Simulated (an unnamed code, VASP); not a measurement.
# Sc2GeSe in VASP and in the unnamed code

```
Sc Ge Se
1.0
     3.89210    0.00000    0.00000
     0.00000    3.89210    0.00000
     0.00000    0.00000    5.48061
Sc Ge Se
2 1 1
Direct
  0.50000 0.50000 0.00000
  0.00000 0.00000 0.50000
  0.50000 0.50000 0.50000
  0.00000 0.00000 0.00000
```

Change from the starting cell: the structure that the rattled cell fell into.

Alike in both runs: functional PBE; k mesh 4 × 4 × 4; occupations gaussian, width 0.1 eV; no spin polarisation.

The unnamed code relaxed the structure, and its values are those at the end. VASP's run is a single point on that final structure, the one shown.

|  | VASP | unnamed code |
| --- | --- | --- |
| version | VASP 6.6.1 | unnamed code |
| potentials or method | VASP PAW PBE potentials, release 64 (Sc_sv, Ge_d, Se) | scalar-relativistic, plane waves, PAW |
| plane-wave cutoff (eV) | 520 | 420 |
| valence electrons in the cell | 42 | 52 |

|  | VASP | unnamed code | unnamed code less VASP |
| --- | --- | --- | --- |
| gap on the k mesh at the Fermi level (eV) | none | none | - |
| pressure (GPa) | 0.1 | 0.0 | -0.18 |

A gap of «none» marks a metal or a gap that the smearing closes. The functional is the same, so the differences come from potentials, cutoffs and numerics. VASP's potentials hold 42 valence electrons a cell and the unnamed code's 52, so a difference there can come from the potentials and not from the codes.

The k mesh is coarse, so the values compare programs but aren't converged.

Run times:

- unnamed code: 7.2 s of wall time on 1 thread of an Arm Neoverse V1, started by `dft run input.yaml --threads 1 --pin off --max-ram 2560MiB --backend cpu --events-out ev --progress --plain --runs-dir out`.

Each time is that of a single run on a shared host, so it is rough. The unnamed code's time covers its whole relaxation, of 2 steps. The unnamed code was a development build. These times show the scale of the cost.
